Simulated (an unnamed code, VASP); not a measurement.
## One calculation of AlO2, two programs

INCAR

```
ALGO = Normal
EDIFF = 1E-7
ENCUT = 520
GGA = PE
ISIF = 2
ISMEAR = 0
ISPIN = 2
LASPH = True
LCHARG = True
LELF = True
LORBIT = 11
LREAL = False
LVHAR = True
LWAVE = False
MAGMOM = 0 0 1 1 1 1
NBANDS = 28
NELM = 150
PREC = Accurate
SIGMA = 0.1
```

The input KPOINTS:

```
k-points
0
Gamma
  6 6 6
```

The input POSCAR:

```
AlO2
1.0
    2.2762257900      1.3141795700      3.6748121200
   -2.2762257900      1.3141795700      3.6748121200
    0.0000000000     -2.6283591400      3.6748121200
Al O
2 4
Direct
    0.7962158700      0.7962158700      0.7962158700
    0.1973551100      0.1973551100      0.1973551100
    0.4981296400      0.0665282100      0.4981296400
    0.4981296400      0.4981296400      0.0665282100
    0.0665282100      0.4981296400      0.4981296400
    0.9463506800      0.9463506800      0.9463506800
```

Input for the unnamed code:

```yaml
crystal:
  lattice:
    - [2.27622579, 1.31417957, 3.67481212]
    - [-2.27622579, 1.31417957, 3.67481212]
    - [0.0, -2.62835914, 3.67481212]
  atoms:
    - { symbol: Al, position: [0.79621587, 0.79621587, 0.79621587] }
    - { symbol: Al, position: [0.19735511, 0.19735511, 0.19735511] }
    - { symbol: O, position: [0.49812964, 0.06652821, 0.49812964], spin: 1.0 }
    - { symbol: O, position: [0.49812964, 0.49812964, 0.06652821], spin: 1.0 }
    - { symbol: O, position: [0.06652821, 0.49812964, 0.49812964], spin: 1.0 }
    - { symbol: O, position: [0.94635068, 0.94635068, 0.94635068], spin: 1.0 }
basis:
  ecutwfc: 420
kpoints:
  mp_grid: { grid: [6, 6, 6] }
hamiltonian:
  xc: pbe
scf:
  occupations: { method: gaussian, width: 0.1 }
  lower_state_search: "off"
output:
  forces: true
  stress: true
  eigenvalues: true
  populations: true
magnetization:
  spin_polarized: true
```

Alike in both runs: task single point; functional PBE; k mesh 6 × 6 × 6; occupations gaussian, width 0.1 eV; collinear spin.

|  | VASP | unnamed code |
| --- | --- | --- |
| version | VASP 6.6.1 | unnamed code |
| potentials or method | VASP PAW PBE potentials, release 64 (Al, O), cutoff 520 eV | scalar-relativistic, plane waves, PAW |
| valence electrons in the cell | 30 | 30 |

|  | VASP | unnamed code | unnamed code less VASP |
| --- | --- | --- | --- |
| gap on the k mesh at the Fermi level (eV) | none | none | - |
| pressure (GPa) | 5.0 | 5.0 | -0.01 |
| traceless stress, the component that is largest in VASP (GPa) | -27.68 | -28.00 | -0.323 |
| rms of the force components (eV/Å) | 1.821 | 1.817 | -0.0035 |
| net moment per atom (μB) | 0.12 | 0.11 | -0.003 |
| size of the moment on the site where the two differ most (μB) | 0.03 | 0.02 | -0.009 |

Site moments also hang on the region over which each program counts them. Atom by atom the forces differ by 0.029 eV/Å (rms over components). A gap of «none» marks a metal or a gap that the smearing closes.

How long it took:

- unnamed code: 35 s of wall time on 1 thread of an Intel Xeon 6975P-C (Granite Rapids), started by `dft run input.yaml --threads 1 --pin off --max-ram 2560MiB --backend cpu --events-out ev --progress --plain --runs-dir out`.

Each time is that of a single run on a shared host, so it is rough. A run may also have computed things that aren't shown. The unnamed code was a development build. These times show the scale of the cost.
